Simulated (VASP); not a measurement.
# Si2W (P6/mmm) in VASP: a series of runs

The runs below take Si2W through single point, with PBE.

Program: VASP 6.6.1. These are calculated values, not measurements. Logs are shortened: lines on timing, memory, paths and dates and some standing lists are left out, and cuts for length are marked.

**1. The cell of the first run**

Symmetry: P6/mmm, No. 191, hexagonal system. Conventional cell: a = 4.537 Å, b = 4.537 Å, c = 2.599 Å, α = 90.00°, β = 90.00°, γ = 120.00°. Si (site symmetry -6m2) has 5 Si at 2.60 to 2.62 Å and 3 W at 2.62 Å within 3.4 Å. Within 3.4 Å of W (site symmetry 6/mmm) lie 2 W at 2.60 Å and 6 Si at 2.62 Å.

The cell was generated, and may not be a known phase.

**2. Single point, PBE**

INCAR reads:

```
PREC = Accurate
ENCUT = 500
EDIFF = 1E-6
ISMEAR = 0
SIGMA = 0.1
LREAL = F
LASPH = T
NELM = 120
ALGO = Normal
ISIF = 2
LWAVE = F
LCHARG = F
GGA = PE
NBANDS = 18
GGA_COMPAT = F
```

KPOINTS reads:

```
Automatic mesh
0
Gamma
  12 12 18
```

POSCAR reads:

```
Si2W
1.0
    4.5369085722      0.0000000000      0.0000000000
   -2.2684542861      3.9290780782      0.0000000000
    0.0000000000      0.0000000000      2.5988837323
Si W
2 1
Direct
    0.3333333333      0.6666666667      0.0000000000
    0.6666666667      0.3333333333      0.0000000000
    0.0000000000      0.0000000000      0.0000000000
```

Potentials or basis: VASP PAW PBE potentials, release 64 (Si, W_sv).

Run with:

```
$ cat potpaw_PBE.64/Si/POTCAR potpaw_PBE.64/W_sv/POTCAR > POTCAR
$ mpirun -np 1 vasp_std > vasp.out
```

OUTCAR:

```text
PREC = Accurate
   ENCUT = 500
   EDIFF = 1E-6
   ISMEAR = 0
   LREAL = F
   LASPH = T
   NELM = 120
   ISIF = 2
   GGA = PE

 ion  position               nearest neighbor table
   1  0.333  0.667  0.000-   3 2.62   2 2.62   2 2.62   3 2.62   3 2.62   2 2.62
   2  0.667  0.333  0.000-   1 2.62   3 2.62   1 2.62   3 2.62   3 2.62   1 2.62
   3  0.000  0.000  0.000-   1 2.62   2 2.62   2 2.62   1 2.62   2 2.62   1 2.62

  LATTYP: Found a hexagonal cell.
 ALAT       =     4.5369085722
 C/A-ratio  =     0.5728314095

  Lattice vectors:

 A1 = (   4.5369085722,   0.0000000000,   0.0000000000)
 A2 = (  -2.2684542861,   3.9290780782,   0.0000000000)
 A3 = (   0.0000000000,   0.0000000000,   2.5988837323)

Analysis of symmetry for initial positions (statically):
=====================================================================
 Subroutine PRICEL returns:
 Original cell was already a primitive cell.

 Routine SETGRP: Setting up the symmetry group for a
 hexagonal supercell.

 Subroutine GETGRP returns: Found 24 space group operations
 (whereof 24 operations were pure point group operations)
 out of a pool of 24 trial point group operations.

The static configuration has the point symmetry D_6h.

Analysis of symmetry for dynamics (positions and initial velocities):
=====================================================================
 Subroutine PRICEL returns:
 Original cell was already a primitive cell.

 Routine SETGRP: Setting up the symmetry group for a
 hexagonal supercell.

 Subroutine GETGRP returns: Found 24 space group operations
 (whereof 24 operations were pure point group operations)
 out of a pool of 24 trial point group operations.

The dynamic configuration has the point symmetry D_6h.

 Subroutine INISYM returns: Found 24 space group operations
 (whereof 24 operations are pure point group operations),
 and found     1 'primitive' translations

----------------------------------------------------------------------------------------

                                     Primitive cell

  volume of cell :      46.3274

  direct lattice vectors                    reciprocal lattice vectors
     4.536908572  0.000000000  0.000000000     0.220414404  0.127256316  0.000000000
    -2.268454286  3.929078078  0.000000000     0.000000000  0.254512631  0.000000000
     0.000000000  0.000000000  2.598883732     0.000000000  0.000000000  0.384780584

[... 84 lines left out ...]
   NELM   =    120;   NELMIN=  2; NELMDL= -5     # of ELM steps
   EDIFF  = 0.1E-05   stopping-criterion for ELM
   LREAL  =      F    real-space projection
   EDIFFG = 0.1E-04   stopping-criterion for IOM
   NSW    =      0    number of steps for IOM
   IBRION =     -1    ionic relax: 0-MD 1-quasi-New 2-CG
   NFREE  =      0    steps in history (QN), initial steepest desc. (CG)
   ISIF   =      2    stress and relaxation
   ISYM   =      2    0-nonsym 1-usesym 2-fastsym
   POTIM  = 0.5000    time-step for ionic-motion
   TEBEG  =    0.0;   TEEND  =   0.0 temperature during run
   PSTRESS=    0.0 pullay stress
   NELECT =      22.0000    total number of electrons
   NUPDOWN=      -1.0000    fix difference up-down
   EMIN   =  10.00;   EMAX   =-10.00  energy-range for DOS
   EFERMI =   0.00;   METHOD = LEGACY
   ISMEAR =     0;   SIGMA  =   0.10  broadening in eV -4-tet -1-fermi 0-gaus
   EFERMI_NEDOS =   21; number of points for ismear=-14 and -15
   IALGO  =     38    algorithm
   IMIX   =      4    mixing-type and parameters
     AMIX     =   0.40;   BMIX     =  1.00
     AMIX_MAG =   1.60;   BMIX_MAG =  1.00
  volume/ion in A,a.u.               =      15.44       104.21
  Fermi-wavevector in a.u.,A,eV,Ry     =   1.277232  2.413619 22.195487  1.631322
  Thomas-Fermi vector in A             =   2.409843
   LORBIT       =      0    0 simple, 1 ext, 2 COOP (PROOUT), +10 PAW based schemes
   GGA     = PE    functional components
   LHFCALC =     F    Hartree Fock is set to
   AEXX    =    0.0000 exact exchange contribution
   IVDW    =     0    specifies the selected vdW correction
   LEPSILON=     F    determine dielectric tensor
   LRPA    =     F    only Hartree local field effects (RPA)
 non-spin polarized calculation
 Gauss-broadening in eV      SIGMA  =   0.10
  energy-cutoff  :      500.00
  volume of cell :       46.33
 maximum number of plane-waves:      1196
 NGX is ok and might be reduce to    36

 number of electron      22.0000001 magnetization

 Free energy of the ion-electron system (eV)
  ---------------------------------------------------
  ext. energy  EPLUGINS =         0.00000000
  ---------------------------------------------------
  free energy    TOTEN  =       -22.65877868 eV

  energy without entropy =      -22.65078230  energy(sigma->0) =      -22.65478049

 E-fermi :   9.6422     XC(G=0): -11.8351

 val. band max:        9.6411313889   @ k =   0.2500   0.0833   0.3333
 cond. band min:       9.6583386258   @ k =   0.3333   0.2500   0.5000
 fundamental gap:      0.0172072370
 Fermi energy:         9.6422017355

 k-point     1 :       0.0000    0.0000    0.0000
  band No.  band energies     occupation
      1     -64.0816      2.00000
      2     -28.3590      2.00000
      3     -28.3590      2.00000
      4     -27.6362      2.00000
      5      -3.0361      2.00000
      6       3.9468      2.00000
[... 481 lines left out ...]
      5      -1.8424      2.00000
      6       0.8757      2.00000
[... 10 lines left out ...]
     17      17.8420      0.00000
     18      19.0125      0.00000

 [... further k-points ...]

------------------------ aborting loop because EDIFF is reached ----------------------------------------

  FORCE on cell =-STRESS in cart. coord.  units (eV):
  Direction    XX          YY          ZZ          XY          YZ          ZX
  --------------------------------------------------------------------------------------
  -------------------------------------------------------------------------------------
  Total        0.0060118      0.0060118      0.0888510     -0.0000000     -0.0000000      0.0000000
  in kB        0.2079097      0.2079097      3.0728090     -0.0000000     -0.0000000      0.0000000
  external PRESSURE =       1.1628761 kB  Pullay stress =       0.0000000 kB

 VOLUME and BASIS-vectors are now :
 -----------------------------------------------------------------------------
  energy-cutoff  :      500.00
  volume of cell :       46.33
      direct lattice vectors                 reciprocal lattice vectors
     4.536908572  0.000000000  0.000000000     0.220414404  0.127256316  0.000000000
    -2.268454286  3.929078078  0.000000000     0.000000000  0.254512631  0.000000000
     0.000000000  0.000000000  2.598883732     0.000000000  0.000000000  0.384780584

 POSITION                                       TOTAL-FORCE (eV/Angst)
 -----------------------------------------------------------------------------------
     -0.00000      2.61939      0.00000         0.000000     -0.000000      0.000000
      2.26845      1.30969      0.00000        -0.000000      0.000000     -0.000000
      0.00000      0.00000      0.00000        -0.000000      0.000000      0.000000
 -----------------------------------------------------------------------------------
    total drift:                                0.000000     -0.000000     -0.000000

  FREE ENERGIE OF THE ION-ELECTRON SYSTEM (eV)
  ---------------------------------------------------
  free  energy   TOTEN  =       -22.6587786759 eV

  energy  without entropy=      -22.6507823004  energy(sigma->0) =      -22.65478049
```

stdout:

```text
POSCAR found type information on POSCAR SiW
 POSCAR found :  2 types and       3 ions
 scaLAPACK will be used
 LDA part: xc-table for (Slater+PW92), standard interpolation
 POSCAR, INCAR and KPOINTS ok, starting setup
 FFT: planning ... GRIDC
 FFT: planning ... GRID_SOFT
 FFT: planning ... GRID
 WAVECAR not read
 entering main loop
```

It took 57 s on 1 thread of Intel Xeon 8481C, shared host; peak memory 0.27 GiB.

Results:

* Free energy: -22.6588 eV
* Pressure: 0.1 GPa
* Band gap on the k mesh: zero (bands 11 and 12 overlap by 3.23 eV)

Levels at points of the mesh, in eV from the Fermi level:
```
           k point  band 8  band 9  band 10  band 11  band 12  band 13  band 14  band 15
(0.00, 0.00, 0.00)   -5.13   -3.93    -0.55    -0.55     3.25     3.25     3.53     4.31
(0.50, 0.00, 0.00)   -4.70   -3.27    -2.19     1.72     2.81     3.17     3.23     5.58
(0.00, 0.00, 0.50)   -3.28   -2.59    -2.59    -0.45     0.40     3.18     3.18     3.79
(0.50, 0.00, 0.50)   -3.24   -3.03    -1.81    -1.33    -0.67     0.66     2.75     4.91
```

Caveat: spin-orbit coupling is left out, which moves the levels of the heavy elements.

**3. Single point, PBE**

This run uses another cell than the first one, of 16.57 Å³/atom.

INCAR is that of step 2.

KPOINTS reads:

```
Automatic mesh
0
Gamma
  6 6 4
```

POSCAR reads:

```
Si2W
1.0
    3.7523086900      0.0000000000      0.0000000000
   -1.8761543500      3.2495946500      0.0000000000
    0.0000000000      0.0000000000      4.0778858000
Si W
2 1
Direct
    0.3333333300      0.6666666700      0.0000000000
    0.6666666700      0.3333333300      0.0000000000
    0.0000000000      0.0000000000      0.0000000000
```

Potentials or basis: VASP PAW PBE potentials, release 64 (Si, W_sv).

Run with:

```
$ cat potpaw_PBE.64/Si/POTCAR potpaw_PBE.64/W_sv/POTCAR > POTCAR
$ mpirun -np 1 vasp_std > vasp.out
```

OUTCAR:

```text
PREC = Accurate
   ENCUT = 500
   EDIFF = 1E-6
   ISMEAR = 0
   LREAL = F
   LASPH = T
   NELM = 120
   ISIF = 2
   GGA = PE

 ion  position               nearest neighbor table
   1  0.333  0.667  0.000-   2 2.17   2 2.17   3 2.17   3 2.17   3 2.17   2 2.17
   2  0.667  0.333  0.000-   1 2.17   1 2.17   3 2.17   3 2.17   3 2.17   1 2.17
   3  0.000  0.000  0.000-   1 2.17   2 2.17   2 2.17   1 2.17   2 2.17   1 2.17

  LATTYP: Found a hexagonal cell.
 ALAT       =     3.7523086900
 C/A-ratio  =     1.0867671444

  Lattice vectors:

 A1 = (   3.7523086900,   0.0000000000,   0.0000000000)
 A2 = (  -1.8761543500,   3.2495946500,   0.0000000000)
 A3 = (   0.0000000000,   0.0000000000,   4.0778858000)

Analysis of symmetry for initial positions (statically):
=====================================================================
 Subroutine PRICEL returns:
 Original cell was already a primitive cell.

 Routine SETGRP: Setting up the symmetry group for a
 hexagonal supercell.

[... 161 lines left out ...]
  free energy    TOTEN  =       -14.95825778 eV

  energy without entropy =      -14.94253662  energy(sigma->0) =      -14.95039720

 E-fermi :   7.8421     XC(G=0): -10.7542

 val. band max:        7.8242226177   @ k =   0.3333   0.1667   0.2500
 cond. band min:       7.8832709399   @ k =   0.3333   0.0000   0.0000
 fundamental gap:      0.0590483222
 Fermi energy:         7.8420970786

 k-point     1 :       0.0000    0.0000    0.0000
  band No.  band energies     occupation
      1     -64.4898      2.00000
      2     -29.4391      2.00000
      3     -29.4391      2.00000
      4     -28.8175      2.00000
      5      -5.8032      2.00000
      6       0.8065      2.00000
[... 418 lines left out ...]
      5      -1.1261      2.00000
      6      -1.1261      2.00000
[... 10 lines left out ...]
     17      17.6781      0.00000
     18      17.6781      0.00000

------------------------ aborting loop because EDIFF is reached ----------------------------------------

  FORCE on cell =-STRESS in cart. coord.  units (eV):
  Direction    XX          YY          ZZ          XY          YZ          ZX
  --------------------------------------------------------------------------------------
  -------------------------------------------------------------------------------------
  Total       40.0567249     40.0567249     -3.7999024     -0.0000001      0.0000000      0.0000000
  in kB     1290.6937597   1290.6937610   -122.4391235     -0.0000020      0.0000000      0.0000000
  external PRESSURE =     819.6494658 kB  Pullay stress =       0.0000000 kB

 VOLUME and BASIS-vectors are now :
 -----------------------------------------------------------------------------
  energy-cutoff  :      500.00
  volume of cell :       49.72
      direct lattice vectors                 reciprocal lattice vectors
     3.752308690  0.000000000  0.000000000     0.266502594  0.153865345  0.000000000
    -1.876154350  3.249594650  0.000000000     0.000000000  0.307730689  0.000000000
     0.000000000  0.000000000  4.077885800     0.000000000  0.000000000  0.245225112

 POSITION                                       TOTAL-FORCE (eV/Angst)
 -----------------------------------------------------------------------------------
     -0.00000      2.16640      0.00000        -0.000000      0.000000      0.000000
      1.87615      1.08320      0.00000         0.000000      0.000000      0.000000
      0.00000      0.00000      0.00000         0.000000      0.000000      0.000000
 -----------------------------------------------------------------------------------
    total drift:                               -0.000000     -0.000000     -0.000000

  FREE ENERGIE OF THE ION-ELECTRON SYSTEM (eV)
  ---------------------------------------------------
  free  energy   TOTEN  =       -14.9582577822 eV

  energy  without entropy=      -14.9425366244  energy(sigma->0) =      -14.95039720
```

stdout:

```text
POSCAR found type information on POSCAR SiW
 POSCAR found :  2 types and       3 ions
 scaLAPACK will be used
 LDA part: xc-table for (Slater+PW92), standard interpolation
 POSCAR, INCAR and KPOINTS ok, starting setup
 FFT: planning ... GRIDC
 FFT: planning ... GRID_SOFT
 FFT: planning ... GRID
 WAVECAR not read
 entering main loop
```

Run time: 17 s. Hardware: 1 thread of Intel Xeon 8481C, shared host; peak memory 0.16 GiB.

What came out:

```yaml
Free_energy: -14.9583 eV
Pressure: 82.0 GPa
Band_gap_on_the_k_mesh: zero (bands 11 and 12 overlap by 2.27 eV)
```

Levels at points of the mesh, in eV from the Fermi level:
| k point | band 7 | band 8 | band 9 | band 10 | band 11 | band 12 | band 13 | band 14 | band 15 | band 16 |
| --- | --- | --- | --- | --- | --- | --- | --- | --- | --- | --- |
| (0.00, 0.00, 0.00) | -7.04 | -2.67 | -2.06 | 0.32 | 0.32 | 1.02 | 4.05 | 4.05 | 7.18 | 7.48 |
| (0.50, 0.00, 0.00) | -3.80 | -3.55 | -3.31 | -2.29 | -0.64 | -0.61 | 1.11 | 4.51 | 6.19 | 7.45 |
| (0.00, 0.00, 0.50) | -6.98 | -4.99 | -0.06 | -0.06 | 1.18 | 1.50 | 4.43 | 4.43 | 5.94 | 6.62 |
| (0.50, 0.00, 0.50) | -4.97 | -3.45 | -3.13 | -2.27 | -1.15 | -1.09 | 1.97 | 5.52 | 5.86 | 8.15 |

Caveat: the k points lie up to 0.39 Å⁻¹ apart, too coarse for converged energies and pressures of a metal; spin-orbit coupling is left out, which moves the levels of the heavy elements.

The gap in the log of VASP goes by the Fermi energy; the results here count the filled bands.